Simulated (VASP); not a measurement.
Input of a VASP 6.6.1 run:

POSCAR

```
BAs
1.0
   -0.0569994677      2.4066241645      2.4066241645
    2.4066241645     -0.0569994677      2.4066241645
    2.4066241645      2.4066241645     -0.0569994677
B As
1 1
Direct
   -0.0008363756     -0.0008363756     -0.0008363756
    0.2508363756      0.2508363756      0.2508363756
```

INCAR.step1

```
ALGO = Normal
EDIFF = 1E-4
ENCUT = 520
GGA = PE
ISMEAR = 0
LASPH = True
LCHARG = False
LREAL = False
LWAVE = True
NBANDS = 11
NELM = 80
PREC = Accurate
SIGMA = 0.01
```

Contents of INCAR.step2:

```
ALGO = Normal
EDIFF = 1E-7
ENCUT = 520
ISIF = 2
ISMEAR = 0
ISTART = 1
LASPH = True
LCHARG = False
LMIXTAU = True
LREAL = False
LWAVE = False
METAGGA = R2SCAN
NBANDS = 11
NELM = 80
PREC = Accurate
SIGMA = 0.01
```

The input KPOINTS:

```
k-points
0
Gamma
  10 10 10
```

Potentials or basis: VASP PAW PBE potentials, release 64 (B, As).

Launch:

```console
$ cat potpaw_PBE.64/B/POTCAR potpaw_PBE.64/As/POTCAR > POTCAR
$ cp INCAR.step1 INCAR
$ mpirun -np 1 vasp_std > vasp.out
$ cp INCAR.step2 INCAR
$ mpirun -np 1 vasp_std > vasp.out
```

(1) Predict the pressure.

(2) Estimate the largest force.

Results:

(1) -6.4 GPa.

(2) 0.006 eV/Å.

Caveat: the cell differs from its parent crystal (epitaxial 111 strain +3.0%); the cell stands under tension; the PAW data sets were made with another functional, which shifts forces and pressure a little.

Time and hardware: the r2SCAN single point behind this (2 atoms in its input) took 85 s on one MPI rank of Intel Xeon 6975P-C (Granite Rapids). The host was shared, so the time is rough.
